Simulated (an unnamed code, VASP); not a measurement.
Given: the input of a run of VASP 6.6.1 on AlNi.

Contents of INCAR:

```
SYSTEM = AlNi
PREC = Accurate ; ENCUT = 520
EDIFF = 1E-7 ; ISMEAR = -1
SIGMA = 0.05 ; LREAL = .FALSE.
LASPH = .TRUE. ; NELM = 150
ALGO = Fast ; ISIF = 2
LWAVE = .FALSE. ; LCHARG = .FALSE.
ISPIN = 2 ; MAGMOM = 1 0
LORBIT = 11 ; LMAXMIX = 4
GGA = PE ; NBANDS = 18
```

KPOINTS

```
Automatic mesh
0
G
  11 11 7
  0 0 0
```

Contents of POSCAR:

```
AlNi
1.0
    2.3458038479     -1.4220336112      0.0000000000
    2.3458038479      1.4220336112      0.0000000000
   -1.3830548326      0.0000000000      3.9569521865
Ni Al
1 1
Direct
    0.5000000000      0.5000000000      0.5000000000
    0.0000000000      0.0000000000      0.0000000000
```

Potentials or basis: VASP PAW PBE potentials, release 64 (Ni, Al).

The run is started by

```bash
$ cat potpaw_PBE.64/Ni/POTCAR potpaw_PBE.64/Al/POTCAR > POTCAR
$ mpirun -np 1 vasp_std > vasp.out
```

Q: Translate it to the unnamed code. Potentials there: unnamed-code PAW.

A: As run (the cutoff follows the program's own potentials):

Contents of input.yaml:

```yaml
crystal:
  lattice:
    - [2.3458038479, -1.4220336112, 0.0]
    - [2.3458038479, 1.4220336112, 0.0]
    - [-1.3830548326, 0.0, 3.9569521865]
  atoms:
    - { symbol: Ni, position: [0.5, 0.5, 0.5], spin: 1.0 }
    - { symbol: Al, position: [0.0, 0.0, 0.0] }
hamiltonian:
  xc: pbe
  pseudopotentials: { kind: paw }
magnetization:
  spin_polarized: true
kpoints:
  mp_grid: { grid: [11, 11, 7] }
scf:
  occupations: { method: fermi_dirac, width: 0.05 }
output:
  forces: true
  stress: true
  eigenvalues: true
```

Potentials or basis: unnamed-code PAW.

Run with:

```sh
$ dft run input.yaml --threads 2 --pin off --max-ram 5120MiB --backend cpu --events-out ev --progress --plain --runs-dir out
```

Both were run:

|  | VASP | unnamed code | unnamed code less VASP |
| --- | --- | --- | --- |
| gap on the k mesh at the Fermi level (eV) | none | none | - |
| pressure (GPa) | -5.9 | -5.9 | -0.01 |
| traceless stress, the component that is largest in VASP (GPa) | 1.27 | 1.25 | -0.019 |
| net moment per atom (μB) | 0.00 | 0.00 | 0.000 |

A gap of «none» marks a metal or a gap that the smearing closes. VASP's potentials hold 13 valence electrons a cell and the unnamed code's 21, so a difference there can come from the potentials and not from the codes.

Run times:

|  | VASP | unnamed code |
| --- | --- | --- |
| wall time | not given | 6.5 s |
| run on | 1 core | 2 threads |
| processor | Intel Xeon 6975P-C (Granite Rapids) | Arm Neoverse V2 |
| launch command | `mpirun -np 1 vasp_std > vasp.out` | `dft run input.yaml --threads 2 --pin off --max-ram 5120MiB --backend cpu --events-out ev --progress --plain --runs-dir out` |

Each run was timed once on a host shared with other jobs, which can slow it. A run may also have computed things that aren't shown. The unnamed code was a development build.
